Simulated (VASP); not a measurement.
# LiCl in VASP: further runs

The runs below take LiCl through single point, with PBEsol.

Program: VASP 6.6.1. These are calculated values, not measurements. Logs are shortened: lines on timing, memory, paths and dates and some standing lists are left out, and cuts for length are marked.

### 1 The cell of the first run

Symmetry: Fm-3m, No. 225, cubic system. The conventional cell has a = 5.063 Å, b = 5.063 Å, c = 5.063 Å, α = 90.00°, β = 90.00°, γ = 90.00°. Within 3.3 Å of Li (site symmetry m-3m) lie 6 Cl at 2.53 Å. Cl (site symmetry m-3m) has 6 Li at 2.53 Å within 3.3 Å.

### 2 Single point, PBEsol

Contents of INCAR:

```
SYSTEM = LiCl
  PREC = Accurate
  ENCUT = 750
  EDIFF = 1E-6
  ISMEAR = 0
  SIGMA = 0.01
  LREAL = .FALSE.
  LASPH = .TRUE.
  NELM = 120
  ALGO = Normal
  ISIF = 2
  LWAVE = .FALSE.
  LCHARG = .FALSE.
  GGA = PS
  NBANDS = 12
  GGA_COMPAT = .FALSE.
```

Contents of KPOINTS:

```
regular mesh
0
G
  8 8 8
  0 0 0
```

Contents of POSCAR:

```
LiCl
1.0
    2.5314053508      2.5314053508      0.0000000000
   -2.5314053508      2.5314053508      0.0000000000
    0.0000000000      2.5314053508      2.5314053508
Li Cl
1 1
Direct
    0.0000000000      0.0000000000      0.0000000000
    0.5000000000      0.5000000000      0.0000000000
```

Potentials or basis: VASP PAW PBE potentials, release 64 (Li_sv, Cl).

The run is started by

```bash
$ cat potpaw_PBE.64/Li_sv/POTCAR potpaw_PBE.64/Cl/POTCAR > POTCAR
$ mpirun -np 1 vasp_std > vasp.out
```

OUTCAR:

```text
SYSTEM = LiCl
   PREC = Accurate
   ENCUT = 750
   EDIFF = 1E-6
   ISMEAR = 0
   LREAL = .FALSE.
   LASPH = .TRUE.
   NELM = 120
   ISIF = 2
   GGA = PS

 ion  position               nearest neighbor table
   1  0.000  0.000  0.000-   2 2.53   2 2.53   2 2.53   2 2.53   2 2.53   2 2.53
   2  0.500  0.500  0.000-   1 2.53   1 2.53   1 2.53   1 2.53   1 2.53   1 2.53

  LATTYP: Found a face centered cubic cell.
 ALAT       =     5.0628107016

  Lattice vectors:

 A1 = (   0.0000000000,   2.5314053508,   2.5314053508)
 A2 = (   2.5314053508,   0.0000000000,   2.5314053508)
 A3 = (   2.5314053508,   2.5314053508,   0.0000000000)

Analysis of symmetry for initial positions (statically):
=====================================================================
 Subroutine PRICEL returns:
 Original cell was already a primitive cell.

 Routine SETGRP: Setting up the symmetry group for a
 face centered cubic supercell.

 Subroutine GETGRP returns: Found 48 space group operations
 (whereof 48 operations were pure point group operations)
 out of a pool of 48 trial point group operations.

The static configuration has the point symmetry O_h .

Analysis of symmetry for dynamics (positions and initial velocities):
=====================================================================
 Subroutine PRICEL returns:
 Original cell was already a primitive cell.

 Routine SETGRP: Setting up the symmetry group for a
 face centered cubic supercell.

 Subroutine GETGRP returns: Found 48 space group operations
 (whereof 48 operations were pure point group operations)
 out of a pool of 48 trial point group operations.

The dynamic configuration has the point symmetry O_h .

 Subroutine INISYM returns: Found 48 space group operations
 (whereof 48 operations are pure point group operations),
 and found     1 'primitive' translations

----------------------------------------------------------------------------------------

                                     Primitive cell

  volume of cell :      32.4426

  direct lattice vectors                    reciprocal lattice vectors
     2.531405351  2.531405351  0.000000000     0.197518742  0.197518742 -0.197518742
    -2.531405351  2.531405351  0.000000000    -0.197518742  0.197518742 -0.197518742
     0.000000000  2.531405351  2.531405351     0.000000000  0.000000000  0.395037484

  length of vectors
     3.579947779  3.579947779  3.579947779     0.342112496  0.342112496  0.395037484

  position of ions in fractional coordinates (direct lattice)
     0.000000000  0.000000000  0.000000000
     0.500000000  0.500000000  0.000000000

  ion indices of the primitive-cell ions
   primitive index   ion index
                 1           1
                 2           2

[... 84 lines left out ...]
   EMIN   =  10.00;   EMAX   =-10.00  energy-range for DOS
   EFERMI =   0.00;   METHOD = LEGACY
   ISMEAR =     0;   SIGMA  =   0.01  broadening in eV -4-tet -1-fermi 0-gaus
   EFERMI_NEDOS =   21; number of points for ismear=-14 and -15
   IALGO  =     38    algorithm
   IMIX   =      4    mixing-type and parameters
     AMIX     =   0.40;   BMIX     =  1.00
     AMIX_MAG =   1.60;   BMIX_MAG =  1.00
  volume/ion in A,a.u.               =      16.22       109.47
  Fermi-wavevector in a.u.,A,eV,Ry     =   1.105868  2.089787 16.639152  1.222943
  Thomas-Fermi vector in A             =   2.242361
   LORBIT       =      0    0 simple, 1 ext, 2 COOP (PROOUT), +10 PAW based schemes
   GGA     = PS    functional components
   LHFCALC =     F    Hartree Fock is set to
   AEXX    =    0.0000 exact exchange contribution
   IVDW    =     0    specifies the selected vdW correction
   LEPSILON=     F    determine dielectric tensor
   LRPA    =     F    only Hartree local field effects (RPA)
 non-spin polarized calculation
 Gauss-broadening in eV      SIGMA  =   0.01
  energy-cutoff  :      750.00
  volume of cell :       32.44
 maximum number of plane-waves:      1540
   NGX = 15   NGY = 15   NGZ = 15

 number of electron      10.0000000 magnetization

 Free energy of the ion-electron system (eV)
  ---------------------------------------------------
  ext. energy  EPLUGINS =         0.00000000
  ---------------------------------------------------
  free energy    TOTEN  =        -7.63791686 eV

  energy without entropy =       -7.63791686  energy(sigma->0) =       -7.63791686

 E-fermi :   0.9711     XC(G=0):  -9.0828

 val. band max:        0.8358161072   @ k =   0.0000   0.0000   0.0000
 cond. band min:       7.1931575793   @ k =   0.0000   0.0000   0.0000
 fundamental gap:      6.3573414721
 Fermi energy:         0.9710832079

 k-point     1 :       0.0000    0.0000    0.0000
  band No.  band energies     occupation
      1     -41.9057      2.00000
      2     -12.7019      2.00000
      3       0.8358      2.00000
      4       0.8358      2.00000
      5       0.8358      2.00000
      6       7.1932      0.00000
      7      12.6786      0.00000
      8      12.6786      0.00000
      9      12.6786      0.00000
     10      15.4803      0.00000
     11      15.4928      0.00000
     12      15.5271      0.00000
[... 331 lines left out ...]
 k-point    24 :       0.5000    0.2500    0.1250
  band No.  band energies     occupation
      1     -41.9015      2.00000
      2     -11.9350      2.00000
      3      -1.9210      2.00000
      4      -0.5951      2.00000
      5       0.2023      2.00000
      6       8.9598      0.00000
      7      10.1056      0.00000
      8      11.3717      0.00000
      9      12.7014      0.00000
     10      16.4413      0.00000
     11      17.1280      0.00000
     12      19.2454      0.00000

 [... further k-points ...]

------------------------ aborting loop because EDIFF is reached ----------------------------------------

  FORCE on cell =-STRESS in cart. coord.  units (eV):
  Direction    XX          YY          ZZ          XY          YZ          ZX
  --------------------------------------------------------------------------------------
  -------------------------------------------------------------------------------------
  Total       -0.0072375     -0.0072375     -0.0072375     -0.0000000      0.0000000     -0.0000000
  in kB       -0.3574252     -0.3574252     -0.3574252     -0.0000000      0.0000000     -0.0000000
  external PRESSURE =      -0.3574252 kB  Pullay stress =       0.0000000 kB

 VOLUME and BASIS-vectors are now :
 -----------------------------------------------------------------------------
  energy-cutoff  :      750.00
  volume of cell :       32.44
      direct lattice vectors                 reciprocal lattice vectors
     2.531405351  2.531405351  0.000000000     0.197518742  0.197518742 -0.197518742
    -2.531405351  2.531405351  0.000000000    -0.197518742  0.197518742 -0.197518742
     0.000000000  2.531405351  2.531405351     0.000000000  0.000000000  0.395037484

 POSITION                                       TOTAL-FORCE (eV/Angst)
 -----------------------------------------------------------------------------------
      0.00000      0.00000      0.00000        -0.000000      0.000000      0.000000
      0.00000      2.53141      0.00000         0.000000     -0.000000      0.000000
 -----------------------------------------------------------------------------------
    total drift:                                0.000000     -0.000000     -0.000000

  FREE ENERGIE OF THE ION-ELECTRON SYSTEM (eV)
  ---------------------------------------------------
  free  energy   TOTEN  =        -7.6379168617 eV

  energy  without entropy=       -7.6379168617  energy(sigma->0) =       -7.63791686
```

Wall time 9.6 s (1 thread of Intel Xeon Platinum 8375C at 2.90GHz (Ice Lake), shared host); peak memory 0.17 GiB.

Results:

* Free energy: -7.6379 eV
* Pressure: 0.0 GPa
* Band gap on the k mesh: 6.36 eV

Levels at points of the mesh, in eV from the valence-band top:
```tsv
k point	band 3	band 4	band 5	band 6	band 7	band 8
(0.00, 0.00, 0.00)	0.00	0.00	0.00	6.36	11.84	11.84
(0.50, 0.00, 0.00)	-3.04	-0.28	-0.28	6.60	9.41	9.41
(0.50, 0.50, 0.00)	-3.15	-1.20	-1.20	7.84	8.03	12.61
```

Caveat: the PAW data sets were made with another functional, which shifts forces and pressure a little. A k mesh can miss the band edges.

### 3 Single point, PBEsol (in-plane strain -0.02, then relaxed in part)

Contents of INCAR:

```
  PREC = Accurate
  ENCUT = 750
  EDIFF = 1E-6
  ISMEAR = 0
  SIGMA = 0.01
  LREAL = F
  LASPH = T
  NELM = 120
  ALGO = Normal
  ISIF = 2
  LWAVE = F
  LCHARG = F
  GGA = PS
  NBANDS = 12
  GGA_COMPAT = F
```

Contents of KPOINTS:

```
Automatic mesh
0
Gamma
  8 8 8
```

Contents of POSCAR:

```
LiCl
1.0
    2.4807772438      2.4807772438      0.0000000000
   -2.4807772438      2.4807772438      0.0000000000
    0.0000000000      2.4807772438      2.5679531853
Li Cl
1 1
Direct
    0.0000000000      0.0000000000      0.0000000000
    0.5000000000      0.5000000000      0.0000000000
```

Potentials or basis: VASP PAW PBE potentials, release 64 (Li_sv, Cl).

The run is started by

```bash
$ cat potpaw_PBE.64/Li_sv/POTCAR potpaw_PBE.64/Cl/POTCAR > POTCAR
$ mpirun -np 1 vasp_std > vasp.out
```

OUTCAR:

```text
PREC = Accurate
   ENCUT = 750
   EDIFF = 1E-6
   ISMEAR = 0
   LREAL = F
   LASPH = T
   NELM = 120
   ISIF = 2
   GGA = PS

 ion  position               nearest neighbor table
   1  0.000  0.000  0.000-   2 2.48   2 2.48   2 2.48   2 2.48   2 2.57   2 2.57
   2  0.500  0.500  0.000-   1 2.48   1 2.48   1 2.48   1 2.48   1 2.57   1 2.57

  LATTYP: Found a body centered tetragonal cell.
 ALAT       =     3.5083488234
 C/A-ratio  =     1.4639098417

  Lattice vectors:

 A1 = (   2.4807772438,   0.0000000000,  -2.5679531853)
 A2 = (  -2.4807772438,   0.0000000000,  -2.5679531853)
 A3 = (   0.0000000000,   2.4807772438,   2.5679531853)

Analysis of symmetry for initial positions (statically):
=====================================================================
 Subroutine PRICEL returns:
 Original cell was already a primitive cell.

 Routine SETGRP: Setting up the symmetry group for a
 body centered tetragonal supercell.

 Subroutine GETGRP returns: Found 16 space group operations
 (whereof 16 operations were pure point group operations)
 out of a pool of 16 trial point group operations.

The static configuration has the point symmetry D_4h.

Analysis of symmetry for dynamics (positions and initial velocities):
=====================================================================
 Subroutine PRICEL returns:
 Original cell was already a primitive cell.

 Routine SETGRP: Setting up the symmetry group for a
 body centered tetragonal supercell.

 Subroutine GETGRP returns: Found 16 space group operations
 (whereof 16 operations were pure point group operations)
 out of a pool of 16 trial point group operations.

The dynamic configuration has the point symmetry D_4h.

 Subroutine INISYM returns: Found 16 space group operations
 (whereof 16 operations are pure point group operations),
 and found     1 'primitive' translations

----------------------------------------------------------------------------------------

                                     Primitive cell

  volume of cell :      31.6077

  direct lattice vectors                    reciprocal lattice vectors
     2.480777244  2.480777244  0.000000000     0.201549737  0.201549737 -0.194707599
    -2.480777244  2.480777244  0.000000000    -0.201549737  0.201549737 -0.194707599
     0.000000000  2.480777244  2.567953185     0.000000000  0.000000000  0.389415199

  length of vectors
     3.508348823  3.508348823  3.570523672     0.345189284  0.345189284  0.389415199

  position of ions in fractional coordinates (direct lattice)
     0.000000000  0.000000000  0.000000000
     0.500000000  0.500000000  0.000000000

  ion indices of the primitive-cell ions
   primitive index   ion index
                 1           1
                 2           2

----------------------------------------------------------------------------------------

 KPOINTS: Automatic mesh

Automatic generation of k-mesh.
 Grid dimensions read from file:
[... 26 lines left out ...]
  0.500000  0.000000  0.000000      4.000000
  0.125000  0.125000  0.000000      8.000000
[... 16 lines left out ...]
  0.250000  0.000000  0.125000      4.000000
  0.375000  0.000000  0.125000      8.000000
 [... further k-points ...]
   k-points           NKPTS =     59   k-points in BZ     NKDIM =     59   number of bands    NBANDS=     12
   number of dos      NEDOS =    301   number of ions     NIONS =      2
   total plane-waves  NPLWV =  32768
   dimension x,y,z NGX =    32 NGY =   32 NGZ =   32
   dimension x,y,z NGXF=    64 NGYF=   64 NGZF=   64
   ions per type =               1   1
   NGX,Y,Z   is equivalent  to a cutoff of  15.16, 15.16, 14.90 a.u.
   NGXF,Y,Z  is equivalent  to a cutoff of  30.33, 30.33, 29.80 a.u.
 SYSTEM =  unknown system
   PREC   = accura    normal or accurate (medium, high low for compatibility)
   ISTART =      0    job   : 0-new  1-cont  2-samecut
   ICHARG =      2    charge: 1-file 2-atom 10-const
   ISPIN  =      1    spin polarized calculation?
   LNONCOLLINEAR =      F non collinear calculations
   LSORBIT =      F    spin-orbit coupling
   LASPH  =      T    aspherical Exc in radial PAW
   ENCUT  =  750.0 eV  55.12 Ry    7.42 a.u.   7.83  7.83  7.97*2*pi/ulx,y,z
   NELM   =    120;   NELMIN=  2; NELMDL= -5     # of ELM steps
   EDIFF  = 0.1E-05   stopping-criterion for ELM
   LREAL  =      F    real-space projection
   EDIFFG = 0.1E-04   stopping-criterion for IOM
   NSW    =      0    number of steps for IOM
   IBRION =     -1    ionic relax: 0-MD 1-quasi-New 2-CG
   NFREE  =      0    steps in history (QN), initial steepest desc. (CG)
   ISIF   =      2    stress and relaxation
   ISYM   =      2    0-nonsym 1-usesym 2-fastsym
   POTIM  = 0.5000    time-step for ionic-motion
   TEBEG  =    0.0;   TEEND  =   0.0 temperature during run
   PSTRESS=    0.0 pullay stress
   NELECT =      10.0000    total number of electrons
   NUPDOWN=      -1.0000    fix difference up-down
   EMIN   =  10.00;   EMAX   =-10.00  energy-range for DOS
   EFERMI =   0.00;   METHOD = LEGACY
   ISMEAR =     0;   SIGMA  =   0.01  broadening in eV -4-tet -1-fermi 0-gaus
   EFERMI_NEDOS =   21; number of points for ismear=-14 and -15
   IALGO  =     38    algorithm
   IMIX   =      4    mixing-type and parameters
     AMIX     =   0.40;   BMIX     =  1.00
     AMIX_MAG =   1.60;   BMIX_MAG =  1.00
  volume/ion in A,a.u.               =      15.80       106.65
  Fermi-wavevector in a.u.,A,eV,Ry     =   1.115520  2.108027 16.930878  1.244384
  Thomas-Fermi vector in A             =   2.252125
   LORBIT       =      0    0 simple, 1 ext, 2 COOP (PROOUT), +10 PAW based schemes
   GGA     = PS    functional components
   LHFCALC =     F    Hartree Fock is set to
   AEXX    =    0.0000 exact exchange contribution
   IVDW    =     0    specifies the selected vdW correction
   LEPSILON=     F    determine dielectric tensor
   LRPA    =     F    only Hartree local field effects (RPA)
 non-spin polarized calculation
 Gauss-broadening in eV      SIGMA  =   0.01
  energy-cutoff  :      750.00
  volume of cell :       31.61
 maximum number of plane-waves:      1488
   NGX = 15   NGY = 15   NGZ = 15

 number of electron      10.0000000 magnetization

 number of electron       9.9999999 magnetization

 Free energy of the ion-electron system (eV)
  ---------------------------------------------------
  ext. energy  EPLUGINS =         0.00000000
  ---------------------------------------------------
  free energy    TOTEN  =        -7.63144486 eV

  energy without entropy =       -7.63144486  energy(sigma->0) =       -7.63144486

 E-fermi :   1.2373     XC(G=0):  -9.1967

 val. band max:        1.1012490910   @ k =   0.0000   0.0000   0.0000
 cond. band min:       7.5575240489   @ k =   0.0000   0.0000   0.0000
 fundamental gap:      6.4562749578
 Fermi energy:         1.2373387467

 k-point     1 :       0.0000    0.0000    0.0000
  band No.  band energies     occupation
      1     -41.6568      2.00000
      2     -12.5960      2.00000
      3       1.0107      2.00000
      4       1.0107      2.00000
      5       1.1012      2.00000
      6       7.5575      0.00000
      7      12.7021      0.00000
      8      13.0186      0.00000
      9      13.0186      0.00000
     10      15.3637      0.00000
     11      15.5155      0.00000
     12      16.0904      0.00000
[... 331 lines left out ...]
 k-point    24 :       0.3750    0.0000    0.1250
  band No.  band energies     occupation
      1     -41.6537      2.00000
      2     -12.1289      2.00000
      3      -1.1259      2.00000
      4       0.2939      2.00000
      5       0.9526      2.00000
      6       8.7524      0.00000
      7      11.0200      0.00000
      8      11.3274      0.00000
      9      12.2561      0.00000
     10      14.8667      0.00000
     11      17.0705      0.00000
     12      17.7476      0.00000

 [... further k-points ...]

------------------------ aborting loop because EDIFF is reached ----------------------------------------

  FORCE on cell =-STRESS in cart. coord.  units (eV):
  Direction    XX          YY          ZZ          XY          YZ          ZX
  --------------------------------------------------------------------------------------
  -------------------------------------------------------------------------------------
  Total        0.3140065      0.3140065     -0.0124476      0.0000000      0.0000000      0.0000000
  in kB       15.9168294     15.9168294     -0.6309648      0.0000000      0.0000000      0.0000000
  external PRESSURE =      10.4008980 kB  Pullay stress =       0.0000000 kB

 VOLUME and BASIS-vectors are now :
 -----------------------------------------------------------------------------
  energy-cutoff  :      750.00
  volume of cell :       31.61
      direct lattice vectors                 reciprocal lattice vectors
     2.480777244  2.480777244  0.000000000     0.201549737  0.201549737 -0.194707599
    -2.480777244  2.480777244  0.000000000    -0.201549737  0.201549737 -0.194707599
     0.000000000  2.480777244  2.567953185     0.000000000  0.000000000  0.389415199

 POSITION                                       TOTAL-FORCE (eV/Angst)
 -----------------------------------------------------------------------------------
      0.00000      0.00000      0.00000        -0.000000     -0.000000      0.000000
      0.00000      2.48078      0.00000         0.000000      0.000000      0.000000
 -----------------------------------------------------------------------------------
    total drift:                                0.000000     -0.000000     -0.000000

  FREE ENERGIE OF THE ION-ELECTRON SYSTEM (eV)
  ---------------------------------------------------
  free  energy   TOTEN  =        -7.6314448586 eV

  energy  without entropy=       -7.6314448586  energy(sigma->0) =       -7.63144486
```

stdout:

```text
POSCAR found type information on POSCAR LiCl
 POSCAR found :  2 types and       2 ions
 scaLAPACK will be used
 -----------------------------------------------------------------------------
|                                                                             |
|                                                                             |
|     You enforced a specific xc type in the INCAR file but a different       |
|     I HOPE YOU KNOW WHAT YOU ARE DOING!                                     |
|                                                                             |
 -----------------------------------------------------------------------------

 LDA part: xc-table for (Slater+PW92), standard interpolation
 POSCAR, INCAR and KPOINTS ok, starting setup
 FFT: planning ... GRIDC
 FFT: planning ... GRID_SOFT
 FFT: planning ... GRID
 WAVECAR not read
 entering main loop
```

It took 16 s on 1 thread of Intel Xeon Platinum 8375C at 2.90GHz (Ice Lake), shared host; peak memory 0.18 GiB.

What came out:

- Free energy: -7.6314 eV
- Pressure: 1.0 GPa
- Band gap on the k mesh: 6.46 eV

Caveat: the cell differs from its parent crystal (in-plane strain -0.02, then relaxed in part); the PAW data sets were made with another functional, which shifts forces and pressure a little. A k mesh can miss the band edges.

(Continued in part 2 of 2.)
